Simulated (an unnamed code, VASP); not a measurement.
Two plane-wave programs on TeP2

```
Te P
1.0
     3.99262    0.00000    0.00000
    -1.99631    3.45771    0.00000
     0.00000    0.00000    5.49853
Te P
1 2
Cartesian
  0.0000 0.0000 0.0000
  1.9963 1.1526 3.7812
  1.9963 1.1526 1.7174
```

Alike in both runs: task relaxation of cell and atoms; functional PBE; k mesh 12 × 12 × 8; occupations gaussian, width 0.1 eV; no spin polarisation.

|  | VASP | unnamed code |
| --- | --- | --- |
| version | VASP 6.6.1 | unnamed code |
| potentials or method | VASP PAW PBE potentials, release 64 (Te, P) | scalar-relativistic, plane waves, PAW |
| plane-wave cutoff (eV) | 600 | 420 |
| valence electrons in the cell | 16 | 26 |

```csv
,VASP,unnamed code,unnamed code less VASP
"gap on the k mesh at the Fermi level, each at its own relaxed structure (eV)",none,none,-
relaxed volume (Å³/atom),26.35,26.35,+0.001
relaxed length of the cell vector where the two differ most in proportion (Å),5.232,5.242,+0.0099
```

A gap of «none» marks a metal or a gap that the smearing closes. VASP's potentials hold 16 valence electrons a cell and the unnamed code's 26, so a difference there can come from the potentials and not from the codes.

Spin-orbit coupling is off throughout.

Time and hardware:

- unnamed code: 102 s of wall time on 1 thread of an Arm Neoverse V1, started by `dft run input.yaml --threads 1 --pin off --max-ram 2048MiB --backend cpu --events-out ev --progress --plain --runs-dir out`.

Each run was timed once on a host shared with other jobs, which can slow it. The unnamed code's time covers its whole relaxation, of 6 steps. The unnamed code was a development build.
